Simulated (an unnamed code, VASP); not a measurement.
## MoS in VASP and in the unnamed code

The input INCAR:

```
SYSTEM = MoS
PREC     = Accurate       ! precision mode
ENCUT    = 520            ! plane-wave cutoff, eV
EDIFF    = 1E-7           ! SCF threshold, eV
ISMEAR   = 0              ! smearing method
SIGMA    = 0.1            ! smearing width, eV
LREAL    = .FALSE.        ! projectors in reciprocal space
LASPH    = .TRUE.         ! aspherical terms in the spheres
NELM     = 150            ! most SCF steps
ALGO     = Normal         ! electronic algorithm
ISIF     = 2              ! what is computed and relaxed
LWAVE    = .FALSE.        ! write WAVECAR
LCHARG   = .TRUE.         ! write CHGCAR
ISPIN    = 2              ! spin polarisation
MAGMOM   = 2 0            ! initial moments
LORBIT   = 11             ! projections on sites
LMAXMIX  = 4              ! l up to which the mixer works
LDAU     = .TRUE.         ! DFT+U
LDAUTYPE = 2            
LDAUL    = 2 -1           ! shell
LDAUU    = 4.38 0         ! U, eV
LDAUJ    = 0 0          
LDAUPRINT= 1            
GGA      = PE             ! functional
LELF     = .TRUE.         ! ELF
LVHAR    = .TRUE.       
NBANDS   = 21             ! bands
```

KPOINTS

```
regular mesh
0
G
  14 14 14
  0 0 0
```

Contents of POSCAR:

```
MoS
1.0
    0.0000000000      2.8256818461      2.8256818461
    2.8256818461      0.0000000000      2.8256818461
    2.8256818461      2.8256818461      0.0000000000
Mo S
1 1
Direct
    0.0000000000      0.0000000000      0.0000000000
    0.5000000000      0.5000000000      0.5000000000
```

Input for the unnamed code:

```yaml
crystal:
  lattice:
    - [0.0, 2.8256818437, 2.8256818437]
    - [2.8256818437, 0.0, 2.8256818437]
    - [2.8256818437, 2.8256818437, 0.0]
  atoms:
    - { symbol: Mo, position: [0.0, 0.0, 0.0], spin: 2.0 }
    - { symbol: S, position: [0.5, 0.5, 0.5] }
basis:
  ecutwfc: 420
kpoints:
  mp_grid: { grid: [14, 14, 14] }
hamiltonian:
  xc: pbe
  hubbard: { sites: [{ species: Mo, l: d, u_eff: 4.38 }] }
scf:
  occupations: { method: gaussian, width: 0.1 }
output:
  forces: true
  stress: true
  eigenvalues: true
  populations: true
magnetization:
  spin_polarized: true
```

Alike in both runs: task single point; functional PBE; k mesh 14 × 14 × 14; occupations gaussian, width 0.1 eV; collinear spin; Hubbard terms Mo d U = 4.38 eV.

|  | VASP | unnamed code |
| --- | --- | --- |
| version | VASP 6.6.1 | unnamed code |
| potentials or method | VASP PAW PBE potentials, release 64 (Mo_sv, S) | scalar-relativistic, plane waves, PAW |
| plane-wave cutoff (eV) | 520 | 420 |
| valence electrons in the cell | 20 | 20 |

VASP gave:

```
gap on the k mesh at the Fermi level (eV)                     : none
pressure (GPa)                                                : -7.3
net moment per atom (μB)                                      : 2.00
size of the moment on the site where the two differ most (μB) : 3.62
```

Question: Estimate the unnamed code's values.

Answer: gap on the k mesh at the Fermi level (eV): none; pressure (GPa): -5.9; net moment per atom (μB): 2.00; size of the moment on the site where the two differ most (μB): 3.34.

Site moments also hang on the region over which each program counts them. The programs project onto different local orbitals, so the same U acts differently, and such runs can settle in different states. A gap of «none» marks a metal or a gap that the smearing closes. The unnamed code's warnings: filled band counts differ across k points.

Run times:

- unnamed code: 65 s of wall time on 1 thread of an Intel Xeon Platinum 8259CL (Skylake/Cascade Lake), started by `dft run input.yaml --threads 1 --pin off --max-ram 2560MiB --backend cpu --events-out ev --progress --plain --runs-dir out`.

Each run was timed once on a shared host, so it is rough. A time includes anything else that the run computed. The unnamed code was a development build. These times show the scale of the cost.
